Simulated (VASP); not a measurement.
Ir, 1 atom in the cell. It takes space group Fm-3m (No. 225, cubic). Conventional cell: a = 3.816 Å, b = 3.816 Å, c = 3.816 Å, α = 90.00°, β = 90.00°, γ = 90.00°. Within 3.6 Å of Ir (site symmetry m-3m) lie 12 Ir at 2.70 Å. 

```yaml
Program: VASP 6.6.1
Task: relaxation of cell and atoms
Functional: LDA
Potentials_or_basis: VASP PAW LDA potentials, release 64 (Ir)
Cutoff: 500 eV
k_mesh: 14 × 14 × 14
Occupations: gaussian, width 0.1 eV
Spin: no spin polarisation
Dipole_correction: no
Further_INCAR_settings: ALGO = Normal; EDIFF = 1e-07; IBRION = 2; EDIFFG = -0.002; NSW = 100; ISIF = 3
```

Potentials or basis: VASP PAW LDA potentials, release 64 (Ir).

Run with:

```sh
$ cat potpaw_LDA.64/Ir/POTCAR > POTCAR
$ mpirun -np 1 vasp_std > vasp.out
```

Hardware: 1 thread of Intel Xeon 8259CL, on a shared host.

Task: How long does it take, and how much memory?

Result: Run time: 34 s on 1 thread of Intel Xeon 8259CL, with other jobs on the host, peak memory 0.14 GiB. Counts: scf iterations 26, k points 104, ion steps 3.
